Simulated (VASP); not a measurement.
Wanted: the native input for a VASP 6.6.1 run.

- Task: single point
- Functional: PBE
- Potentials or basis: VASP PAW PBE potentials, release 64 (Si, N)
- Cutoff: 520 eV
- k mesh: 12 × 12 × 12
- Occupations: gaussian, width 0.1 eV
- Spin: collinear spin, ferromagnetic start
- Starting moments: [0.0, 0.0, 0.0, 1.0, 1.0] μB
- Dipole correction: no
- Further INCAR settings: ALGO = Normal; EDIFF = 1e-06; NBANDS = 23

The structure of Si3N2 lies in POSCAR:

```
Si3N2
1.0
    1.2915520813      0.7456779418      6.2429938996
   -1.2915520813      0.7456779418      6.2429938996
    0.0000000000     -1.4913558836      6.2429938996
Si N
3 2
Direct
    0.7792855445      0.7792855445      0.7792855445
    0.2207144555      0.2207144555      0.2207144555
    0.0000000000      0.0000000000      0.0000000000
    0.6114926723      0.6114926723      0.6114926723
    0.3885073277      0.3885073277      0.3885073277
```

These files were run (other wordings do the same):

INCAR

```
SYSTEM = Si3N2
ALGO = Normal ; EDIFF = 1E-6
ENCUT = 520 ; GGA = PE
ISIF = 2 ; ISMEAR = 0
ISPIN = 2 ; LASPH = .TRUE.
LCHARG = .FALSE. ; LORBIT = 11
LREAL = .FALSE. ; LWAVE = .FALSE.
MAGMOM = 0 0 0 1 1 ; NBANDS = 23
NELM = 150 ; PREC = Accurate
SIGMA = 0.1
```

KPOINTS

```
k-points
0
G
  12 12 12
  0 0 0
```

Potentials or basis: VASP PAW PBE potentials, release 64 (Si, N).

Run with:

```console
$ cat potpaw_PBE.64/Si/POTCAR potpaw_PBE.64/N/POTCAR > POTCAR
$ mpirun -np 1 vasp_std > vasp.out
```

Results of the run:

```yaml
Pressure: 119.2 GPa
Largest_force: 8.507 eV/Å
Band_gap_on_the_k_mesh: zero (filled and empty bands overlap)
Net_moment: 0.00 μB per cell
Valence_electrons_inside_the_program's_atomic_spheres: Si 1.65, 1.75; N 4.08
```

Caveat: forces of over 1 eV/Å act on the atoms, so gaps and moduli don't describe the material at rest.

Wall time 24 min on 1 thread of Oxide Virtual Turin-like Processor, with other jobs on the host, peak memory 0.49 GiB.
